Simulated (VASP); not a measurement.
Write the native input for VASP 6.6.1 that does the following.

```
Task                   : single point
Functional             : PBEsol
Potentials or basis    : VASP PAW PBE potentials, release 64 (Si, Ge_d)
Cutoff                 : 520 eV
k mesh                 : 6 × 6 × 6
Occupations            : gaussian, width 0.03 eV
Spin                   : no spin polarisation
Dipole correction      : no
Further INCAR settings : ALGO = Normal; EDIFF = 1e-07; NBANDS = 31
```

The structure of Si7Ge lies in POSCAR:

```
Si7Ge
1.0
    5.7238582887      0.2332831899      0.1637164121
    0.2332831899      5.7235105011     -0.0836445788
    0.1637164121     -0.0836445788      5.6445532123
Si Ge
7 1
Direct
    0.2404387673      0.2403488783      0.2444290271
   -0.0033995811      0.4966805973      0.4933429342
    0.4924328240      0.5007831619      0.0033196730
    0.5058476353     -0.0065062172      0.5172039494
    0.7443124450      0.2545438433      0.7561169442
    0.7512197248      0.7572960311      0.2564090647
    0.2574170555      0.7486607119      0.7368277384
    0.0117311293      0.0081929934     -0.0076493310
```

This cell differs from its parent crystal: atoms moved at random and the cell strained at random.

These files were run (other wordings do the same):

INCAR

```
SYSTEM = Si7Ge
  PREC = Accurate
  ENCUT = 520
  EDIFF = 1E-7
  ISMEAR = 0
  SIGMA = 0.03
  LREAL = .FALSE.
  LASPH = .TRUE.
  NELM = 60
  ALGO = Normal
  ISIF = 2
  LWAVE = .FALSE.
  LCHARG = .FALSE.
  GGA = PS
  NBANDS = 31
```

KPOINTS

```
regular mesh
0
G
  6 6 6
  0 0 0
```

Potentials or basis: VASP PAW PBE potentials, release 64 (Si, Ge_d).

The run is started by

```console
$ cat potpaw_PBE.64/Si/POTCAR potpaw_PBE.64/Ge_d/POTCAR > POTCAR
$ mpirun -np 1 vasp_std > vasp.out
```

Results of the run:

```json
{
  "Pressure": "-7.5 GPa",
  "Largest force": "1.261 eV/Å",
  "Band gap on the k mesh": "0.02 eV (least direct gap 0.14 eV)"
}
```

Caveat: the cell differs from its parent crystal (atoms moved at random and the cell strained at random); the cell stands under tension; the PAW data sets were made with another functional, which shifts forces and pressure a little.

Wall time 11 min on 1 thread of Intel(R) Xeon(R) Platinum 8259CL CPU @ 2.50GHz (Skylake/Cascade Lake), with other jobs on the host, peak memory 0.63 GiB.
